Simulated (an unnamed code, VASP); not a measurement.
One calculation of KF, two programs

Contents of INCAR:

```
SYSTEM = KF
ALGO = Normal
EDIFF = 1E-7
ENCUT = 520
ISIF = 2
ISMEAR = 0
LASPH = .True.
LCHARG = .False.
LREAL = .False.
LWAVE = .False.
NBANDS = 24
NELM = 80
PREC = Accurate
SIGMA = 0.01
```

The input KPOINTS:

```
k-points
0
Gamma
  6 6 6
  0 0 0
```

Contents of POSCAR:

```
KF
1.0
    4.4850021855      0.0000000000      0.0000000000
   -2.2425010928      3.8841258287      0.0000000000
    0.0000000000      0.0000000000      5.2712956390
K F
2 2
Direct
    0.3333333333      0.6666666667     -0.0625000000
    0.6666666667      0.3333333333      0.4375000000
    0.3333333333      0.6666666667      0.4375000000
    0.6666666667      0.3333333333      0.9375000000
```

Input for the unnamed code:

```yaml
crystal:
  lattice:
    - [4.4850021855, 0.0, 0.0]
    - [-2.2425010928, 3.8841258287, 0.0]
    - [0.0, 0.0, 5.271295639]
  atoms:
    - { symbol: K, position: [0.3333333333, 0.6666666667, -0.0625] }
    - { symbol: K, position: [0.6666666667, 0.3333333333, 0.4375] }
    - { symbol: F, position: [0.3333333333, 0.6666666667, 0.4375] }
    - { symbol: F, position: [0.6666666667, 0.3333333333, 0.9375] }
kpoints:
  mp_grid: { grid: [6, 6, 6] }
  band_path:
    path:
      - [0.0, 0.0, 0.0]
      - [0.5, 0.0, 0.0]
      - [0.3333333333, 0.3333333333, 0.0]
      - [0.0, 0.0, 0.5]
      - [0.5, 0.0, 0.5]
      - [0.3333333333, 0.3333333333, 0.5]
    npoints: 1
hamiltonian:
  xc: lda
scf:
  occupations: { method: fixed }
  n_extra_bands: 5
output:
  forces: true
  stress: true
  eigenvalues: true
  write_density: true
  write_potential: true
  elf: true
  volumetric_format: npy
```

Alike in both runs: task single point; functional LDA; k mesh 6 × 6 × 6; no spin polarisation.

|  | VASP | unnamed code |
| --- | --- | --- |
| version | VASP 6.6.1 | unnamed code |
| potentials or method | VASP PAW LDA potentials, release 64 (K_sv, F) | plane waves, PAW |
| plane-wave cutoff (eV) | 520 | 420 |
| occupations | gaussian, width 0.01 eV | fixed |
| valence electrons in the cell | 32 | 32 |

|  | VASP | unnamed code | unnamed code less VASP |
| --- | --- | --- | --- |
| gap on the k mesh at the Fermi level (eV) | 5.13 | 5.15 | +0.016 |
| pressure (GPa) | -2.3 | -2.4 | -0.09 |
| traceless stress, the component that is largest in VASP (GPa) | -0.26 | -0.28 | -0.023 |

LDA's correlation is that of Perdew and Zunger in VASP and of Perdew and Wang (1992) in the unnamed code.

Time and hardware:

- unnamed code: 5 s of wall time on 2 threads of an Arm Neoverse N1, started by `dft run input.yaml --threads 2 --pin off --max-ram 2211MiB --backend cpu --events-out ev --progress --plain --runs-dir out`.

Each run was timed once on a shared host, so it is rough. A time includes anything else that the run computed. The unnamed code was a development build. These times show the scale of the cost.
